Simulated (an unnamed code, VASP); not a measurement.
**Two plane-wave programs on Br**

```
Br
1.0
     3.36325   -2.32255    0.00000
     3.36325    2.32255    0.00000
     0.00000    0.00000    8.70230
Br
4
Direct
  0.36510 0.63490 0.39010
  0.13490 0.86510 0.89010
  0.63490 0.36510 0.60990
  0.86510 0.13490 0.10990
```

Alike in both runs: task relaxation of cell and atoms; functional RPBE; k mesh 7 × 7 × 3; occupations fermi-dirac, width 0.05 eV; no spin polarisation.

|  | VASP | unnamed code |
| --- | --- | --- |
| version | VASP 6.6.1 | unnamed code |
| potentials or method | VASP PAW PBE potentials, release 64 (Br) | unnamed-code PAW |
| plane-wave cutoff (eV) | 600 | 420 |
| valence electrons in the cell | 28 | 28 |

```csv
,VASP,unnamed code,unnamed code less VASP
relaxed volume (Å³/atom),54.33,54.35,+0.014
relaxed length of the cell vector where the two differ most in proportion (Å),9.181,9.092,-0.0891
```

VASP's potentials were made for PBE, not for RPBE.

Noted on VASP's run: the volume moved by over 15 %. Noted on the unnamed code's run: the volume moved by over 15 %; odd divisions of the mesh miss points on the zone boundary, where band edges often lie, so the gap on the mesh can be too wide; the plane-wave basis is chosen anew once the cell has moved, so the energies of steps on either side of that aren't comparable.

How long it took:

|  | VASP | unnamed code |
| --- | --- | --- |
| wall time | not given | 25 s |
| run on | 1 core | 2 threads |
| processor | Intel Xeon 6975P-C (Granite Rapids) | Intel Xeon 6975P-C (Granite Rapids) |
| launch command | `mpirun -np 1 vasp_std > vasp.out` | `dft run input.yaml --threads 2 --pin off --max-ram 5632MiB --backend cpu --events-out ev --progress --plain --runs-dir out` |

Each run was timed once on a shared host, so it is rough. The unnamed code's time covers its whole relaxation, of 18 steps. The unnamed code was a development build.
